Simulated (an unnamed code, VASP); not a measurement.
## One calculation of TiAl3, two programs

```
CELL_PARAMETERS angstrom
-1.91208 1.91208 4.28154
1.91208 -1.91208 4.28154
1.91208 1.91208 -4.28154
ATOMIC_POSITIONS crystal
Ti 0.00000 0.00000 0.00000
Al 0.50000 0.50000 0.00000
Al 0.75000 0.25000 0.50000
Al 0.25000 0.75000 0.50000
```

Alike in both runs: functional r2SCAN; k mesh 18 × 18 × 18; occupations gaussian, width 0.1 eV; no spin polarisation.

The unnamed code relaxed the structure, and its values are those at the end. VASP's run is a single point on that final structure, the one shown.

```csv
,VASP,unnamed code
version,VASP 6.6.1,unnamed code
potentials or method,"VASP PAW PBE potentials, release 64 (Ti_sv, Al)","scalar-relativistic, plane waves, PAW"
plane-wave cutoff (eV),550,500
valence electrons in the cell,21,21
```

The unnamed code gave:

- gap on the k mesh at the Fermi level (eV): none
- pressure (GPa): 0.0

Task: Estimate VASP's values.

Result: gap on the k mesh at the Fermi level (eV): none; pressure (GPa): -0.1.

VASP's potentials were made for PBE, not for r2SCAN. A gap of «none» marks a metal or a gap that the smearing closes.

Run times:

|  | unnamed code | VASP |
| --- | --- | --- |
| wall time | 189 s | not given |
| run on | 1 thread | 1 core |
| processor | Arm Neoverse V2 | AMD EPYC 9R45 (Zen 5) |
| launch command | `dft run input.yaml --threads 1 --pin off --max-ram 2560MiB --backend cpu --events-out ev --progress --plain --runs-dir out` | `mpirun -np 1 vasp_std > vasp.out` |

Each time is that of a single run on a host shared with other jobs, which can slow it. The unnamed code's time covers its whole relaxation, of 3 steps. The unnamed code was a development build.
